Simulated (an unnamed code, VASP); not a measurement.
**ScGa2AsP2: VASP beside the unnamed code**

The input INCAR:

```
SYSTEM = ScGa2AsP2
ALGO     = Normal         ! electronic algorithm
EDIFF    = 1E-7           ! SCF threshold, eV
ENCUT    = 520            ! plane-wave cutoff, eV
GGA      = PE             ! functional
ISIF     = 2              ! what is computed and relaxed
ISMEAR   = 0              ! smearing method
LASPH    = .True.         ! aspherical terms in the spheres
LCHARG   = .False.        ! write CHGCAR
LREAL    = .False.        ! projectors in reciprocal space
LWAVE    = .False.        ! write WAVECAR
NBANDS   = 35             ! bands
NELM     = 80             ! most SCF steps
PREC     = Accurate       ! precision mode
SIGMA    = 0.1            ! smearing width, eV
```

KPOINTS

```
k-points
0
Gamma
  6 6 2
  0 0 0
```

File POSCAR:

```
ScGa2AsP2
1.0
    4.1053517700      0.0000000000      0.0000000000
   -2.0526758900      3.5553389300      0.0000000000
    0.0000000000      0.0000000000      7.8085305700
Sc Ga P As
1 2 2 1
Direct
    0.0000000000      0.0000000000      0.0000000000
    0.6666666700      0.3333333300      0.5000000000
    0.3333333300      0.6666666700      0.5000000000
    0.0000000000      0.0000000000      0.7886605200
    0.0000000000      0.0000000000      0.2113394800
    0.0000000000      0.0000000000      0.5000000000
```

Input for the unnamed code:

```yaml
crystal:
  lattice:
    - [4.10535177, 0.0, 0.0]
    - [-2.05267589, 3.55533893, 0.0]
    - [0.0, 0.0, 7.80853057]
  atoms:
    - { symbol: Sc, position: [0.0, 0.0, 0.0] }
    - { symbol: Ga, position: [0.66666667, 0.33333333, 0.5] }
    - { symbol: Ga, position: [0.33333333, 0.66666667, 0.5] }
    - { symbol: P, position: [0.0, 0.0, 0.78866052] }
    - { symbol: P, position: [0.0, 0.0, 0.21133948] }
    - { symbol: As, position: [0.0, 0.0, 0.5] }
basis:
  ecutwfc: 420
kpoints:
  mp_grid: { grid: [6, 6, 2] }
hamiltonian:
  xc: pbe
scf:
  occupations: { method: gaussian, width: 0.1 }
  lower_state_search: "off"
output:
  forces: true
  stress: true
  eigenvalues: true
```

Alike in both runs: task single point; functional PBE; k mesh 6 × 6 × 2; occupations gaussian, width 0.1 eV; no spin polarisation.

|  | VASP | unnamed code |
| --- | --- | --- |
| version | VASP 6.6.1 | unnamed code |
| potentials or method | VASP PAW PBE potentials, release 64 (Sc_sv, Ga_d, P, As) | scalar-relativistic, plane waves, PAW |
| plane-wave cutoff (eV) | 520 | 420 |
| valence electrons in the cell | 52 | 62 |

VASP gave:

```
gap on the k mesh at the Fermi level (eV) : none
rms of the force components (eV/Å)        : 6.831
```

Task: Estimate the unnamed code's values.

Result: gap on the k mesh at the Fermi level (eV): none; rms of the force components (eV/Å): 6.836.

Atom by atom the forces differ by 0.005 eV/Å (rms over components). A gap of «none» marks a metal or a gap that the smearing closes. VASP's potentials hold 52 valence electrons a cell and the unnamed code's 62, so a difference there can come from the potentials and not from the codes.

The k mesh is coarse, so the values compare programs but aren't converged.

Time and hardware:

|  | VASP | unnamed code |
| --- | --- | --- |
| wall time | not given | 8.7 s |
| run on | 1 core | 1 thread |
| processor | Intel Xeon Platinum 8488C (Sapphire Rapids) | Intel Xeon at 2.5 GHz (Skylake/Cascade Lake) |
| launch command | `mpirun -np 1 vasp_std > vasp.out` | `dft run input.yaml --threads 1 --pin off --max-ram 2560MiB --backend cpu --events-out ev --progress --plain --runs-dir out` |

Each time is that of a single run on a host shared with other jobs, which can slow it. A run may also have computed things that aren't shown. The unnamed code was a development build.
